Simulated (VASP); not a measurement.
# WC (P-6m2) in VASP: notebook, part 2 of 2

VASP 6.6.1.

### 4 Single point, PBEsol

The input, INCAR:

```
PREC = Accurate ; ENCUT = 600
EDIFF = 1E-6 ; ISMEAR = -1
SIGMA = 0.1 ; LREAL = F
LASPH = T ; NELM = 120
ALGO = Normal ; ISIF = 2
LWAVE = F ; LCHARG = F
GGA = PS ; NBANDS = 16
GGA_COMPAT = F
```

The input, KPOINTS:

```
Automatic mesh
0
Gamma
  12 12 11
```

The input, POSCAR:

```
WC
1.0
    2.9741171302      0.0000000000      0.0000000000
   -1.4870585651      2.5756611563      0.0000000000
    0.0000000000      0.0000000000      2.7090849044
W C
1 1
Direct
    0.0000000000      0.0000000000      0.0000000000
    0.6666666667      0.3333333333      0.5000000000
```

Started as:

```console
$ cat potpaw_PBE.64/W_sv/POTCAR potpaw_PBE.64/C/POTCAR > POTCAR
$ mpirun -np 1 vasp_std > vasp.out
```

It took 23 s on 1 thread of Intel Xeon 8481C, shared host; peak memory 0.17 GiB.

It converged, with:

```yaml
Free_energy: -23.7573 eV
Pressure: 2.2 GPa
Band_gap_on_the_k_mesh: zero (bands 9 and 10 overlap by 1.37 eV)
```

Stress tensor (GPa, compression positive):
```
-14.63   0.00   0.00
  0.00 -14.63   0.00
  0.00   0.00  35.83
```

Levels at points of the mesh, in eV from the Fermi level:
```csv
k point,band 6,band 7,band 8,band 9,band 10,band 11,band 12,band 13
"(0.00, 0.00, 0.00)",-4.38,-3.88,-3.88,0.78,3.38,3.38,5.73,5.88
"(0.50, 0.00, 0.00)",-7.22,-3.71,-2.84,-0.95,2.63,4.04,4.06,7.19
```

Caveat: the stress differs along the axes, from -15 to 36 GPa; the PAW data sets were made with another functional, which shifts forces and pressure a little; spin-orbit coupling is left out, which moves the levels of the heavy elements.

### 5 Single point, PBEsol

The input, INCAR:

```
ALGO = Normal ; EDIFF = 1E-6
ENCUT = 600 ; GGA = PS
GGA_COMPAT = F ; ISIF = 2
ISMEAR = -1 ; LASPH = T
LCHARG = F ; LREAL = F
LWAVE = F ; NBANDS = 16
NELM = 120 ; PREC = Accurate
SIGMA = 0.1
```

The input, KPOINTS:

```
k-points
0
Gamma
  12 12 11
```

The input, POSCAR:

```
WC
1.0
    2.9065000000      0.0000000000      0.0000000000
   -1.4532500000      2.5171030000      0.0000000000
    0.0000000000      0.0000000000      2.8366000000
W C
1 1
Direct
    0.0000000000      0.0000000000      0.0000000000
    0.6666666667      0.3333333333      0.5000000000
```

Started as:

```console
$ cat potpaw_PBE.64/W_sv/POTCAR potpaw_PBE.64/C/POTCAR > POTCAR
$ mpirun -np 1 vasp_std > vasp.out
```

It took 22 s on 1 thread of Intel Xeon 8481C, shared host; peak memory 0.17 GiB.

It converged, with:

```
Free energy            : -23.9060 eV
Pressure               : -2.3 GPa
Band gap on the k mesh : zero (bands 9 and 10 overlap by 1.16 eV)
```

Stress tensor (GPa, compression positive):
```
-2.07  0.00  0.00
 0.00 -2.07  0.00
 0.00  0.00 -2.80
```

Levels at points of the mesh, in eV from the Fermi level:
```tsv
k point	band 6	band 7	band 8	band 9	band 10	band 11	band 12	band 13
(0.00, 0.00, 0.00)	-4.35	-3.35	-3.35	0.10	3.21	3.21	5.64	5.64
(0.50, 0.00, 0.00)	-7.06	-3.63	-3.60	-0.45	2.32	4.52	4.89	6.85
```

Caveat: the PAW data sets were made with another functional, which shifts forces and pressure a little; spin-orbit coupling is left out, which moves the levels of the heavy elements.

### 6 Single point, PBEsol

The input, INCAR:

```
SYSTEM = WC
PREC     = Accurate       ! precision mode
ENCUT    = 600            ! plane-wave cutoff, eV
EDIFF    = 1E-6           ! SCF threshold, eV
ISMEAR   = -1             ! smearing method
SIGMA    = 0.1            ! smearing width, eV
LREAL    = .FALSE.        ! projectors in reciprocal space
LASPH    = .TRUE.         ! aspherical terms in the spheres
NELM     = 120            ! most SCF steps
ALGO     = Normal         ! electronic algorithm
ISIF     = 2              ! what is computed and relaxed
LWAVE    = .FALSE.        ! write WAVECAR
LCHARG   = .TRUE.         ! write CHGCAR
GGA      = PS             ! functional
LELF     = .TRUE.         ! ELF
LVHAR    = .TRUE.       
NBANDS   = 16             ! bands
GGA_COMPAT= .FALSE.
```

The input, KPOINTS:

```
Automatic mesh
0
G
  12 12 11
  0 0 0
```

The input, POSCAR:

```
WC
1.0
    2.8446406998      0.0000000000      0.0000000000
   -1.4223203499      2.4635312710      0.0000000000
    0.0000000000      0.0000000000      2.9613102803
W C
1 1
Direct
    0.0000000000      0.0000000000      0.0000000000
    0.6666666667      0.3333333333      0.5000000000
```

Potentials or basis: VASP PAW PBE potentials, release 64 (W_sv, C).

Started as:

```console
$ cat potpaw_PBE.64/W_sv/POTCAR potpaw_PBE.64/C/POTCAR > POTCAR
$ mpirun -np 1 vasp_std > vasp.out
```

Wall time 28 s (1 thread of Intel Xeon 8481C, shared host); peak memory 0.18 GiB.

Results (log left out):

| Quantity | Value |
| --- | --- |
| Free energy | -23.7727 eV |
| Pressure | -3.8 GPa |
| Band gap on the k mesh | zero (bands 9 and 10 overlap by 1.21 eV) |

Stress tensor (GPa, compression positive):
```
 11.73   0.00   0.00
  0.00  11.73   0.00
  0.00   0.00 -34.71
```

Levels at points of the mesh, in eV from the Fermi level:
```
           k point  band 6  band 7  band 8  band 9  band 10  band 11  band 12  band 13
(0.00, 0.00, 0.00)   -4.52   -2.91   -2.91   -0.53     3.11     3.11     5.35     5.35
(0.50, 0.00, 0.00)   -6.97   -4.32   -3.67   -0.06     2.07     4.93     5.52     6.47
```

Caveat: the stress differs along the axes, from -35 to 12 GPa; the PAW data sets were made with another functional, which shifts forces and pressure a little; spin-orbit coupling is left out, which moves the levels of the heavy elements.

### 7 Summary

| cell | gap on the mesh (eV) | pressure (GPa) |
| --- | --- | --- |
| a = 2.875, b = 2.875, c = 2.899 Å, angles 90.0, 90.0, 120.0°, 2 atoms | none | -3.4 |
| a = 2.940, b = 2.940, c = 2.773 Å, angles 90.0, 90.0, 120.0°, 2 atoms | none | -0.5 |
| a = 2.974, b = 2.974, c = 2.709 Å, angles 90.0, 90.0, 120.0°, 2 atoms | none | 2.2 |
| a = 2.906, b = 2.907, c = 2.837 Å, angles 90.0, 90.0, 120.0°, 2 atoms | none | -2.3 |
| a = 2.845, b = 2.845, c = 2.961 Å, angles 90.0, 90.0, 120.0°, 2 atoms | none | -3.8 |

Alike in all rows: task single point; level PBEsol; potentials or basis VASP PAW PBE potentials, release 64 (W_sv, C); no spin polarisation; k mesh 12 × 12 × 11; cutoff (eV) 600; smearing fermi-dirac 0.1 eV.

Caveats: the PAW data sets were made with another functional, which shifts forces and pressure a little; spin-orbit coupling is left out, which moves the levels of the heavy elements; the stress differs along the axes, from -20 to 5 GPa (at least some runs); the stress differs along the axes, from -9 to 16 GPa (at least some runs); the stress differs along the axes, from -15 to 36 GPa (at least some runs); the stress differs along the axes, from -35 to 12 GPa (at least some runs).

Total energies depend on the potentials used, so only differences within one code and one set of settings carry meaning.
